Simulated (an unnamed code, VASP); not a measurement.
**One calculation of FeCuC4N4, two programs**

```
Fe Cu C N
1.0
     5.80041    0.00000    0.00000
     0.00000    5.80041    0.00000
     0.00000    0.00000    5.80041
Fe Cu C N
1 1 4 4
Direct
  0.50000 0.50000 0.50000
  0.00000 0.00000 0.00000
  0.19162 0.19162 0.19162
  0.19162 0.80838 0.80838
  0.80838 0.19162 0.80838
  0.80838 0.80838 0.19162
  0.30881 0.30881 0.30881
  0.30881 0.69119 0.69119
  0.69119 0.30881 0.69119
  0.69119 0.69119 0.30881
```

Alike in both runs: functional PBE; k mesh 4 × 4 × 4; occupations gaussian, width 0.1 eV; collinear spin.

The unnamed code relaxed the structure, and its values are those at the end. VASP's run is a single point on that final structure, the one shown.

|  | VASP | unnamed code |
| --- | --- | --- |
| version | VASP 6.6.1 | unnamed code |
| potentials or method | VASP PAW PBE potentials, release 64 (Fe, Cu, C, N) | scalar-relativistic, plane waves, PAW |
| plane-wave cutoff (eV) | 520 | 420 |
| valence electrons in the cell | 55 | 71 |

```tsv
	VASP	unnamed code	unnamed code less VASP
gap on the k mesh at the Fermi level (eV)	0.58	0.61	+0.035
least direct gap on the mesh (eV)	0.59	0.62	+0.037
pressure (GPa)	0.4	-0.1	-0.52
rms of the force components (eV/Å)	0.152	0.002	-0.1502
net moment per atom (μB)	0.50	0.50	0.000
size of the moment on the site where the two differ most (μB)	3.78	3.45	-0.333
```

Site moments also hang on the region over which each program counts them. One of these differences is far larger than is usual between the two programs; its cause wasn't traced. The functional is the same, so the differences come from potentials, cutoffs and numerics. VASP's potentials hold 55 valence electrons a cell and the unnamed code's 71, so a difference there can come from the potentials and not from the codes.

Noted on VASP's run: the standard files for N, O and F lose accuracy on very short bonds.

Run times:

|  | unnamed code | VASP |
| --- | --- | --- |
| wall time | 63 s | not given |
| run on | 1 thread | 1 core |
| processor | Intel Xeon 6975P-C (Granite Rapids) | Intel Xeon Platinum 8259CL (Skylake/Cascade Lake) |
| launch command | `dft run input.yaml --threads 1 --pin off --max-ram 2560MiB --backend cpu --events-out ev --progress --plain --runs-dir out` | `mpirun -np 1 vasp_std > vasp.out` |

Each time is that of a single run on a host shared with other jobs, which can slow it. The unnamed code's time covers its whole relaxation, of 6 steps. The unnamed code was a development build. These times show the scale of the cost.
